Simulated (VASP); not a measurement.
A run of VASP 6.6.1 is set up as follows.

Contents of INCAR:

```
SYSTEM = TiS2
  ALGO = Normal
  EDIFF = 1E-6
  ENCUT = 500
  GGA = PE
  GGA_COMPAT = .FALSE.
  ISIF = 2
  ISMEAR = 0
  IVDW = 12
  LASPH = .TRUE.
  LCHARG = .FALSE.
  LREAL = .FALSE.
  LWAVE = .FALSE.
  NBANDS = 46
  NELM = 120
  PREC = Accurate
  SIGMA = 0.15
```

KPOINTS

```
k-points
0
G
  13 13 3
  0 0 0
```

POSCAR

```
TiS2
1.0
   -3.3590627870      0.0000000000      0.0000000000
   -1.6795313935     -2.9090337065      0.0000000000
    0.0000000000      0.0000000000     17.0442886415
Ti S
3 6
Direct
    0.3333333333      0.3333333333      0.4853323301
    0.3333333333      0.3333333333      0.8089179875
    0.3333333333      0.3333333333      0.1617466726
    0.6666666667      0.6666666667      0.5691662605
    0.6666666667      0.6666666667      0.8927477177
    0.6666666667      0.6666666667      0.2455808411
    0.0000000000      0.0000000000      0.7250838191
    0.0000000000      0.0000000000      0.0779169424
    0.0000000000      0.0000000000      0.4014983996
```

Potentials or basis: VASP PAW PBE potentials, release 64 (Ti_sv, S).

Run with:

```console
$ cat potpaw_PBE.64/Ti_sv/POTCAR potpaw_PBE.64/S/POTCAR > POTCAR
$ mpirun -np 1 vasp_std > vasp.out
```

Predict the dispersion energy per atom.

-0.398 eV.

Estimate the band gap on the k mesh.

zero (bands 36 and 37 overlap by 0.27 eV).

Predict the pressure.

-0.2 GPa.

Forces in eV/Å, atoms in the order of the input:
```
Ti   0.000  0.000  0.000
Ti   0.000  0.000  0.012
Ti   0.000  0.000 -0.012
S    0.000  0.000 -0.007
S    0.000  0.000  0.158
S    0.000  0.000 -0.004
S    0.000  0.000  0.004
S    0.000  0.000 -0.158
S    0.000  0.000  0.007
```

Caveat: the cell differs from its parent crystal (the distance across one plane changed).

Cost: the PBE+D3(BJ) single point behind this (9 atoms in its input) took 8.8 min (wall time) on one MPI rank of virtual AMD Turin. The host was shared with other jobs, which can slow a run.
